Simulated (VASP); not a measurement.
# Ba3CaNi (Pm-3m) in VASP: a series of runs

Runs on Ba3CaNi. Level: PBE. Tasks: relaxation of cell and atoms, single point.

Everything below comes from runs of VASP 6.6.1. Logs are shortened: lines on timing, memory, paths and dates and some standing lists are left out, and cuts for length are marked.

### Step 1. The cell of the first run

It takes space group Pm-3m (No. 221, cubic). Conventional cell: a = 5.230 Å, b = 5.230 Å, c = 5.230 Å, α = 90.00°, β = 90.00°, γ = 90.00°. Within 3.4 Å of Ba (site symmetry 4/mmm) lie 2 Ca at 2.62 Å. Within 3.4 Å of Ca (site symmetry m-3m) lie 6 Ba at 2.62 Å. Within 4.9 Å of Ni (site symmetry m-3m) lie 12 Ba at 3.70 Å and 8 Ca at 4.53 Å.

### Step 2. Relaxation of cell and atoms, PBE

File INCAR:

```
SYSTEM = Ba3CaNi
PREC = Accurate
ENCUT = 600
EDIFF = 1E-7
ISMEAR = 0
SIGMA = 0.1
LREAL = .FALSE.
LASPH = .TRUE.
NELM = 100
ALGO = Fast
ISIF = 3
LWAVE = .FALSE.
LCHARG = .FALSE.
GGA = PE
IBRION = 2
NSW = 90
EDIFFG = -0.04
```

File KPOINTS:

```
regular mesh
0
G
  4 4 4
  0 0 0
```

File POSCAR:

```
Ba3CaNi
1.0
    5.2300697833      0.0000000000      0.0000000000
    0.0000000000      5.2300697833      0.0000000000
    0.0000000000      0.0000000000      5.2300697833
Ba Ca Ni
3 1 1
Direct
    0.0000000000      0.5000000000      0.5000000000
    0.5000000000      0.0000000000      0.5000000000
    0.5000000000      0.5000000000      0.0000000000
    0.5000000000      0.5000000000      0.5000000000
    0.0000000000      0.0000000000      0.0000000000
```

Potentials or basis: VASP PAW PBE potentials, release 64 (Ba_sv, Ca_sv, Ni).

Run with:

```console
$ cat potpaw_PBE.64/Ba_sv/POTCAR potpaw_PBE.64/Ca_sv/POTCAR potpaw_PBE.64/Ni/POTCAR > POTCAR
$ mpirun -np 1 vasp_std > vasp.out
```

OUTCAR:

```text
SYSTEM = Ba3CaNi
   PREC = Accurate
   ENCUT = 600
   EDIFF = 1E-7
   ISMEAR = 0
   LREAL = .FALSE.
   LASPH = .TRUE.
   NELM = 100
   ISIF = 3
   GGA = PE
   IBRION = 2
   NSW = 90
   EDIFFG = -0.04

 ion  position               nearest neighbor table
   1  0.000  0.500  0.500-   4 2.62   4 2.62   2 3.70   5 3.70   3 3.70   5 3.70   2 3.70   5 3.70
                             5 3.70   2 3.70   3 3.70   3 3.70   3 3.70   2 3.70
   2  0.500  0.000  0.500-   4 2.62   4 2.62   1 3.70   5 3.70   3 3.70   5 3.70   1 3.70   3 3.70
                             3 3.70   3 3.70   1 3.70   5 3.70   5 3.70   1 3.70
   3  0.500  0.500  0.000-   4 2.62   4 2.62   1 3.70   5 3.70   1 3.70   2 3.70   2 3.70   2 3.70
                             5 3.70   2 3.70   1 3.70   5 3.70   1 3.70   5 3.70
   4  0.500  0.500  0.500-   1 2.62   2 2.62   3 2.62   3 2.62   2 2.62   1 2.62
   5  0.000  0.000  0.000-   1 3.70   2 3.70   3 3.70   1 3.70   2 3.70   1 3.70   3 3.70   1 3.70
                             2 3.70   3 3.70   2 3.70   3 3.70

  LATTYP: Found a simple cubic cell.
 ALAT       =     5.2300697833

  Lattice vectors:

 A1 = (   5.2300697833,   0.0000000000,   0.0000000000)
 A2 = (   0.0000000000,   5.2300697833,   0.0000000000)
 A3 = (   0.0000000000,   0.0000000000,   5.2300697833)

Analysis of symmetry for initial positions (statically):
=====================================================================
 Subroutine PRICEL returns:
 Original cell was already a primitive cell.

 Routine SETGRP: Setting up the symmetry group for a
 simple cubic supercell.

 Subroutine GETGRP returns: Found 48 space group operations
 (whereof 48 operations were pure point group operations)
 out of a pool of 48 trial point group operations.

The static configuration has the point symmetry O_h .

Analysis of symmetry for dynamics (positions and initial velocities):
=====================================================================
 Subroutine PRICEL returns:
 Original cell was already a primitive cell.

 Routine SETGRP: Setting up the symmetry group for a
 simple cubic supercell.

 Subroutine GETGRP returns: Found 48 space group operations
 (whereof 48 operations were pure point group operations)
 out of a pool of 48 trial point group operations.

The dynamic configuration has the point symmetry O_h .

 Subroutine INISYM returns: Found 48 space group operations
 (whereof 48 operations are pure point group operations),
 and found     1 'primitive' translations

----------------------------------------------------------------------------------------

                                     Primitive cell

  volume of cell :     143.0614

  direct lattice vectors                    reciprocal lattice vectors
     5.230069783  0.000000000  0.000000000     0.191202038  0.000000000  0.000000000
     0.000000000  5.230069783  0.000000000     0.000000000  0.191202038  0.000000000
     0.000000000  0.000000000  5.230069783     0.000000000  0.000000000  0.191202038

  length of vectors
     5.230069783  5.230069783  5.230069783     0.191202038  0.191202038  0.191202038

  position of ions in fractional coordinates (direct lattice)
     0.000000000  0.500000000  0.500000000
     0.500000000  0.000000000  0.500000000
     0.500000000  0.500000000  0.000000000
     0.500000000  0.500000000  0.500000000
     0.000000000  0.000000000  0.000000000

  ion indices of the primitive-cell ions
   primitive index   ion index
                 1           1
                 2           2
                 3           3
                 4           4
                 5           5

----------------------------------------------------------------------------------------

 KPOINTS: regular mesh

Automatic generation of k-mesh.
 Grid dimensions read from file:
 generate k-points for:    4    4    4

 Generating k-lattice:

  Cartesian coordinates                     Fractional coordinates (reciprocal lattice)
     0.047800509  0.000000000  0.000000000     0.250000000  0.000000000  0.000000000
     0.000000000  0.047800509  0.000000000     0.000000000  0.250000000  0.000000000
     0.000000000  0.000000000  0.047800509     0.000000000  0.000000000  0.250000000

  Length of vectors
     0.047800509  0.047800509  0.047800509

  Shift w.r.t. Gamma in fractional coordinates (k-lattice)
     0.000000000  0.000000000  0.000000000

 Subroutine IBZKPT returns following result:
 ===========================================

 Found     10 irreducible k-points:

 Following reciprocal coordinates:
            Coordinates               Weight
  0.000000  0.000000  0.000000      1.000000
  0.250000  0.000000  0.000000      6.000000
  0.500000  0.000000  0.000000      3.000000
  0.250000  0.250000  0.000000     12.000000
  0.500000  0.250000  0.000000     12.000000
  0.500000  0.500000  0.000000      3.000000
  0.250000  0.250000  0.250000      8.000000
  0.500000  0.250000  0.250000     12.000000
  0.500000  0.500000  0.250000      6.000000
  0.500000  0.500000  0.500000      1.000000
   k-points           NKPTS =     10   k-points in BZ     NKDIM =     10   number of bands    NBANDS=     30
   number of dos      NEDOS =    301   number of ions     NIONS =      5
   total plane-waves  NPLWV =  74088
   dimension x,y,z NGX =    42 NGY =   42 NGZ =   42
   dimension x,y,z NGXF=    84 NGYF=   84 NGZF=   84
   ions per type =               3   1   1
   NGX,Y,Z   is equivalent  to a cutoff of  13.35, 13.35, 13.35 a.u.
   NGXF,Y,Z  is equivalent  to a cutoff of  26.70, 26.70, 26.70 a.u.
 SYSTEM =  Ba3CaNi
   PREC   = accura    normal or accurate (medium, high low for compatibility)
   ISTART =      0    job   : 0-new  1-cont  2-samecut
   ICHARG =      2    charge: 1-file 2-atom 10-const
   ISPIN  =      1    spin polarized calculation?
   LNONCOLLINEAR =      F non collinear calculations
   LSORBIT =      F    spin-orbit coupling
   LASPH  =      T    aspherical Exc in radial PAW
   ENCUT  =  600.0 eV  44.10 Ry    6.64 a.u.  10.45 10.45 10.45*2*pi/ulx,y,z
   NELM   =    100;   NELMIN=  2; NELMDL= -5     # of ELM steps
   EDIFF  = 0.1E-06   stopping-criterion for ELM
   LREAL  =      F    real-space projection
   EDIFFG = -.4E-01   stopping-criterion for IOM
   NSW    =     90    number of steps for IOM
   IBRION =      2    ionic relax: 0-MD 1-quasi-New 2-CG
   NFREE  =      1    steps in history (QN), initial steepest desc. (CG)
   ISIF   =      3    stress and relaxation
   ISYM   =      2    0-nonsym 1-usesym 2-fastsym
   POTIM  = 0.5000    time-step for ionic-motion
   TEBEG  =    0.0;   TEEND  =   0.0 temperature during run
   PSTRESS=    0.0 pullay stress
   NELECT =      50.0000    total number of electrons
   NUPDOWN=      -1.0000    fix difference up-down
   EMIN   =  10.00;   EMAX   =-10.00  energy-range for DOS
   EFERMI =   0.00;   METHOD = LEGACY
   ISMEAR =     0;   SIGMA  =   0.10  broadening in eV -4-tet -1-fermi 0-gaus
   EFERMI_NEDOS =   21; number of points for ismear=-14 and -15
   IALGO  =     68    algorithm
   IMIX   =      4    mixing-type and parameters
     AMIX     =   0.40;   BMIX     =  1.00
     AMIX_MAG =   1.60;   BMIX_MAG =  1.00
  volume/ion in A,a.u.               =      28.61       193.09
  Fermi-wavevector in a.u.,A,eV,Ry     =   1.153163  2.179162 18.092821  1.329785
  Thomas-Fermi vector in A             =   2.289809
   LORBIT       =      0    0 simple, 1 ext, 2 COOP (PROOUT), +10 PAW based schemes
   GGA     = PE    functional components
   LHFCALC =     F    Hartree Fock is set to
   AEXX    =    0.0000 exact exchange contribution
   IVDW    =     0    specifies the selected vdW correction
   LEPSILON=     F    determine dielectric tensor
   LRPA    =     F    only Hartree local field effects (RPA)
 conjugate gradient relaxation of ions
 non-spin polarized calculation
 RMM-DIIS sequential band-by-band and
 Gauss-broadening in eV      SIGMA  =   0.10
  energy-cutoff  :      600.00
  volume of cell :      143.06
 maximum number of plane-waves:      4801
 NGX is ok and might be reduce to    42

--------------------------------------- Ionic step        1  -------------------------------------------

 number of electron      50.0000003 magnetization

 Free energy of the ion-electron system (eV)
  ---------------------------------------------------
  ext. energy  EPLUGINS =         0.00000000
  ---------------------------------------------------
  free energy    TOTEN  =        90.21589291 eV

  energy without entropy =       90.23948423  energy(sigma->0) =       90.22768857

 E-fermi :   7.6670     XC(G=0):  -9.9817

 val. band max:        7.6266494949   @ k =   0.5000   0.2500   0.0000
 cond. band min:       7.6720955021   @ k =   0.0000   0.0000   0.0000
 fundamental gap:      0.0454460072
 Fermi energy:         7.6670220254

 k-point     1 :       0.0000    0.0000    0.0000
  band No.  band energies     occupation
      1     -33.4419      2.00000
      2     -32.2911      2.00000
      3     -32.2911      2.00000
      4     -32.2911      2.00000
      5     -32.2861      2.00000
      6     -32.2861      2.00000
[... 614 lines left out ...]
 POSITION                                       TOTAL-FORCE (eV/Angst)
 -----------------------------------------------------------------------------------
      0.00000      3.26451      3.26451         0.000000     -0.000000      0.000000
      3.26451      6.52901      3.26451        -0.000000     -0.000000      0.000000
      3.26451      3.26451     -0.00000        -0.000000      0.000000      0.000000
      3.26451      3.26451      3.26451         0.000000     -0.000000      0.000000
      6.52901      6.52901      6.52901        -0.000000      0.000000      0.000000
 -----------------------------------------------------------------------------------
    total drift:                                0.000000      0.000000     -0.000000

  FREE ENERGIE OF THE ION-ELECTRON SYSTEM (eV)
  ---------------------------------------------------
  free  energy   TOTEN  =        -7.4640239167 eV

  energy  without entropy=       -7.3825433492  energy(sigma->0) =       -7.42328363

--------------------------------------- Ionic step        9  -------------------------------------------

 number of electron      49.9999992 magnetization

 Free energy of the ion-electron system (eV)
  ---------------------------------------------------
  ext. energy  EPLUGINS =         0.00000000
  ---------------------------------------------------
  free energy    TOTEN  =        -7.46990488 eV

  energy without entropy =       -7.38466318  energy(sigma->0) =       -7.42728403

 E-fermi :   1.0775     XC(G=0):  -7.0652

 val. band max:        1.0456584908   @ k =   0.2500   0.2500   0.0000
 cond. band min:       1.0844615781   @ k =   0.5000   0.2500   0.0000
 fundamental gap:      0.0388030874
 Fermi energy:         1.0774561343

 k-point     1 :       0.0000    0.0000    0.0000
  band No.  band energies     occupation
      1     -40.4243      2.00000
      2     -27.7810      2.00000
      3     -27.7585      2.00000
      4     -27.7585      2.00000
      5     -21.5461      2.00000
      6     -21.5461      2.00000
[... 341 lines left out ...]
 POSITION                                       TOTAL-FORCE (eV/Angst)
 -----------------------------------------------------------------------------------
      6.57660      3.28830      3.28830         0.000000     -0.000000      0.000000
      3.28830      0.00000      3.28830         0.000000     -0.000000      0.000000
      3.28830      3.28830     -0.00000        -0.000000     -0.000000     -0.000000
      3.28830      3.28830      3.28830         0.000000      0.000000      0.000000
      0.00000      0.00000      0.00000        -0.000000     -0.000000      0.000000
 -----------------------------------------------------------------------------------
    total drift:                                0.000000      0.000000     -0.000000

  FREE ENERGIE OF THE ION-ELECTRON SYSTEM (eV)
  ---------------------------------------------------
  free  energy   TOTEN  =        -7.4699048755 eV

  energy  without entropy=       -7.3846631843  energy(sigma->0) =       -7.42728403

 reached required accuracy - stopping structural energy minimisation
```

Wall time 31 min (1 thread of AMD EPYC 9R45 (Zen 5), shared host); peak memory 0.28 GiB.

Results:

```
Free energy                           : -7.4699 eV
Relaxed volume                        : 56.89 Å³/atom
Relaxed cell                          : a = 6.577 Å, b = 6.577 Å, c = 6.577 Å, α = 90.00°, β = 90.00°, γ = 90.00°
Space group after relaxing (to 0.1 Å) : Pm-3m (No. 221)
Energy gained by relaxing             : 19537.2 meV/atom
Ionic steps                           : 9
Pressure after relaxing               : 0.1 GPa
Band gap on the k mesh                : zero (bands 25 and 26 overlap by 0.23 eV)
```

Step by step:
| step | energy change (eV) | largest force (eV/Å) | pressure (GPa) | volume (Å³) |
| --- | --- | --- | --- | --- |
| 1 | 0.0000 | 0.0000 | 21.93 | 143.06 |
| 2 | -96.3518 | 0.0000 | -6.70 | 240.45 |
| 3 | -97.3114 | 0.0000 | 2.70 | 239.31 |
| 4 | -97.5491 | 0.0000 | 1.10 | 245.09 |
| 5 | -97.5524 | 0.0000 | 1.15 | 245.30 |
| 6 | -97.5739 | 0.0000 | 1.01 | 248.48 |
| 7 | -97.6256 | 0.0000 | 0.72 | 258.17 |
| 8 | -97.6799 | 0.0000 | 0.15 | 278.32 |
| 9 | -97.6858 | 0.0000 | 0.10 | 284.45 |

Final structure:
```yaml
crystal:
  lattice:
    - [6.57660, 0.00000, 0.00000]
    - [0.00000, 6.57660, 0.00000]
    - [0.00000, 0.00000, 6.57660]
  atoms:
    - { symbol: Ba, position: [0.00000, 0.50000, 0.50000] }
    - { symbol: Ba, position: [0.50000, 0.00000, 0.50000] }
    - { symbol: Ba, position: [0.50000, 0.50000, 0.00000] }
    - { symbol: Ca, position: [0.50000, 0.50000, 0.50000] }
    - { symbol: Ni, position: [0.00000, 0.00000, 0.00000] }
```

Levels at points of the mesh, in eV from the Fermi level:
| k point | band 21 | band 22 | band 23 | band 24 | band 25 | band 26 | band 27 | band 28 | band 29 | band 30 |
| --- | --- | --- | --- | --- | --- | --- | --- | --- | --- | --- |
| (0.00, 0.00, 0.00) | -0.57 | -0.36 | -0.36 | -0.13 | -0.13 | -0.13 | 0.46 | 0.46 | 1.05 | 1.05 |
| (0.50, 0.00, 0.00) | -0.25 | -0.25 | -0.25 | -0.21 | 0.07 | 0.07 | 0.08 | 0.73 | 1.06 | 1.06 |
| (0.50, 0.50, 0.00) | -0.27 | -0.27 | -0.23 | -0.22 | -0.20 | 0.41 | 0.41 | 0.54 | 0.87 | 1.02 |
| (0.50, 0.50, 0.50) | -0.21 | -0.21 | -0.10 | -0.10 | -0.10 | 0.56 | 0.73 | 0.73 | 0.73 | 1.71 |

Caveat: the volume moved by over 15 % at a fixed basis, so the end points are rough; spin-orbit coupling is left out, which moves the levels of the heavy elements.

### Step 3. Single point, PBE, collinear spin, ferromagnetic start

File INCAR:

```
SYSTEM = Ba3CaNi
PREC = Accurate ; ENCUT = 520
EDIFF = 1E-6 ; ISMEAR = 0
SIGMA = 0.1 ; LREAL = .False.
LASPH = .True. ; NELM = 150
ALGO = Normal ; ISIF = 2
LWAVE = .False. ; LCHARG = .False.
ISPIN = 2 ; MAGMOM = 0 0 0 0 2
LORBIT = 11 ; LMAXMIX = 4
GGA = PE ; NBANDS = 37
```

File KPOINTS:

```
regular mesh
0
Gamma
  4 4 4
  0 0 0
```

POSCAR is that of step 2.

Potentials or basis: VASP PAW PBE potentials, release 64 (Ba_sv, Ca_sv, Ni).

Run with:

```console
$ cat potpaw_PBE.64/Ba_sv/POTCAR potpaw_PBE.64/Ca_sv/POTCAR potpaw_PBE.64/Ni/POTCAR > POTCAR
$ mpirun -np 1 vasp_std > vasp.out
```

Run time: 2.1 min. Hardware: 1 thread of AMD EPYC 9R45 (Zen 5), shared host; peak memory 0.3 GiB.

It converged, with:

| Item | Value |
| --- | --- |
| Free energy | -4.2009 eV |
| Pressure | 13.3 GPa |
| Band gap on the k mesh | zero (filled and empty bands overlap) |
| Net moment | 0.00 μB per cell |
| Valence electrons inside the program's atomic spheres | Ba 8.33; Ca 8.97; Ni 8.94 |

Levels at points of the mesh, in eV from the Fermi level:
Spin up:
```tsv
k point	band 23	band 24	band 25	band 26	band 27	band 28
(0.00, 0.00, 0.00)	-0.59	-0.59	-0.59	-0.23	0.42	0.42
(0.50, 0.00, 0.00)	-0.69	-0.63	-0.63	-0.60	0.12	0.52
(0.50, 0.50, 0.00)	-0.12	-0.12	-0.10	-0.10	-0.04	0.36
(0.50, 0.50, 0.50)	0.25	0.25	0.25	1.79	1.79	1.79
```
Spin down:
```
           k point  band 21  band 22  band 23  band 24  band 25  band 26  band 27  band 28  band 29  band 30
(0.00, 0.00, 0.00)    -1.25    -1.25    -0.59    -0.59    -0.59    -0.23     0.42     0.42     0.76     0.76
(0.50, 0.00, 0.00)    -0.80    -0.69    -0.69    -0.63    -0.63    -0.60     0.12     0.52     1.94     2.08
(0.50, 0.50, 0.00)    -0.68    -0.57    -0.12    -0.12    -0.10    -0.10    -0.04     0.36     1.08     1.08
(0.50, 0.50, 0.50)    -0.62    -0.62     0.25     0.25     0.25     1.79     1.79     1.79     1.92     1.92
```

Caveat: the cell stands under pressure; the moments typed at the start vanished in this run; spin-orbit coupling is left out, which moves the levels of the heavy elements.

The gap in the log of VASP goes by the Fermi energy; the results here count the filled bands.